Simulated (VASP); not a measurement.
Input of a VASP 6.6.1 run:

The input INCAR:

```
ALGO     = Normal         # electronic algorithm
EDIFF    = 1E-6           # SCF threshold, eV
ENCUT    = 500            # plane-wave cutoff, eV
GGA      = PE             # functional
GGA_COMPAT= F            
ISIF     = 2              # what is computed and relaxed
ISMEAR   = 0              # smearing method
LASPH    = T              # aspherical terms in the spheres
LCHARG   = T              # write CHGCAR
LELF     = T              # ELF
LREAL    = F              # projectors in reciprocal space
LVHAR    = T            
LWAVE    = F              # write WAVECAR
NBANDS   = 42             # bands
NELM     = 120            # most SCF steps
PREC     = Accurate       # precision mode
SIGMA    = 0.2            # smearing width, eV
```

KPOINTS

```
k-points
0
Gamma
  3 3 3
```

File POSCAR:

```
Cd4S3
1.0
    0.0000000000      4.6835587356      4.6835587356
    4.6835587356      0.0000000000      4.6835587356
    4.6835587356      4.6835587356      0.0000000000
Cd S
4 3
Direct
    0.6451765123      0.6451765123      0.6451765123
    0.6451765123      0.6451765123      0.0644704632
    0.6451765123      0.0644704632      0.6451765123
    0.0644704632      0.6451765123      0.6451765123
    0.2500000000      0.2500000000      0.2500000000
    0.5000000000      0.5000000000      0.5000000000
    0.0000000000      0.0000000000      0.0000000000
```

Potentials or basis: VASP PAW PBE potentials, release 64 (Cd, S).

The run is started by

```bash
$ cat potpaw_PBE.64/Cd/POTCAR potpaw_PBE.64/S/POTCAR > POTCAR
$ mpirun -np 1 vasp_std > vasp.out
```

Question: Predict the pressure.

Answer: 0.2 GPa.

Question: Estimate the band gap on the k mesh.

Answer: 0.11 eV (least direct gap 0.14 eV).

Question: Estimate the largest force.

Answer: 0.061 eV/Å.

Forces on the atoms (eV/Å):
```
Cd   0.035  0.035  0.035
Cd  -0.035 -0.035  0.035
Cd  -0.035  0.035 -0.035
Cd   0.035 -0.035 -0.035
S    0.000  0.000  0.000
S    0.000  0.000  0.000
S    0.000  0.000  0.000
```

Caveat: an odd mesh through Γ misses points on the zone boundary, where band edges can lie.

Run time: the PBE single point behind this (7 atoms in its input) took 55 s (wall time) on one MPI rank of Intel Xeon 8481C. The host was shared, so the time is rough.
